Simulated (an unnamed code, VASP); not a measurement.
## Two plane-wave programs on BP

```
B P
1.0
     3.09700    0.00000    0.00000
    -1.54850    2.68208    0.00000
     0.00000    0.00000   28.00000
B P
1 1
Direct
  0.33333 0.66667 0.51786
  0.66667 0.33333 0.48214
```

Alike in both runs: task single point; functional PBE; k mesh 12 × 12 × 1; occupations gaussian, width 0.02 eV; no spin polarisation.

|  | VASP | unnamed code |
| --- | --- | --- |
| version | VASP 6.6.1 | unnamed code |
| potentials or method | VASP PAW PBE potentials, release 64 (B, P) | scalar-relativistic, plane waves, PAW |
| plane-wave cutoff (eV) | 420 | 420 |
| valence electrons in the cell | 8 | 8 |

|  | VASP | unnamed code | unnamed code less VASP |
| --- | --- | --- | --- |
| gap on the k mesh at the Fermi level (eV) | none | none | - |
| rms of the force components (eV/Å) | 2.614 | 2.625 | +0.0103 |
| work function, face that differs most (eV) | 4.15 | 4.15 | -0.005 |

Atom by atom the forces differ by 0.010 eV/Å (rms over components). A gap of «none» marks a metal or a gap that the smearing closes. With one functional, cell and mesh, what is left measures potentials, basis and numerics.

Cost of the runs:

- unnamed code: 3.5 s of wall time on 1 thread of an AMD EPYC 7R43 (Zen 3), started by `dft run input.yaml --threads 1 --pin off --max-ram 3072MiB --backend cpu --events-out ev --progress --plain --runs-dir out`.

Each run was timed once on a host shared with other jobs, which can slow it. A time includes anything else that the run computed. The unnamed code was a development build. These times show the scale of the cost.
